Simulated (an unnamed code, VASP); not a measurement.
Two plane-wave programs on Si2I

```
Si I
1.0
     3.60013    0.00000    0.00000
     0.00000    3.60013    0.00000
     0.00000    0.00000   11.72555
Si I
4 2
Direct
  0.50000 0.00000 0.90828
  0.00000 0.50000 0.09172
  0.50000 0.00000 0.12163
  0.00000 0.50000 0.87837
  0.50000 0.00000 0.34163
  0.00000 0.50000 0.65837
```

Change from the starting cell: species swapped into the Ta2Se type (P4/nmm, No. 129).

Alike in both runs: task relaxation of cell and atoms; functional PBE; k mesh 10 × 10 × 4; occupations gaussian, width 0.1 eV; no spin polarisation.

```csv
,VASP,unnamed code
version,VASP 6.6.1,unnamed code
potentials or method,"VASP PAW PBE potentials, release 64 (Si, I)","scalar-relativistic, plane waves, PAW"
plane-wave cutoff (eV),600,420
valence electrons in the cell,30,50
```

|  | VASP | unnamed code | unnamed code less VASP |
| --- | --- | --- | --- |
| gap on the k mesh at the Fermi level, each at its own relaxed structure (eV) | none | none | - |
| relaxed volume (Å³/atom) | 25.54 | 25.57 | +0.026 |
| relaxed length of the cell vector where the two differ most in proportion (Å) | 11.673 | 11.687 | +0.0138 |

A gap of «none» marks a metal or a gap that the smearing closes. VASP's potentials hold 30 valence electrons a cell and the unnamed code's 50, so a difference there can come from the potentials and not from the codes.

Neither program's run includes spin-orbit coupling.

How long it took:

|  | VASP | unnamed code |
| --- | --- | --- |
| wall time | not given | 50 s |
| run on | 1 core | 1 thread |
| processor | Intel Xeon Platinum 8488C (Sapphire Rapids) | Intel Xeon 6975P-C (Granite Rapids) |
| launch command | `mpirun -np 1 vasp_std > vasp.out` | `dft run input.yaml --threads 1 --pin off --max-ram 2560MiB --backend cpu --events-out ev --progress --plain --runs-dir out` |

Each run was timed once on a shared host, so it is rough. The unnamed code's time covers its whole relaxation, of 6 steps. The unnamed code was a development build. These times show the scale of the cost.
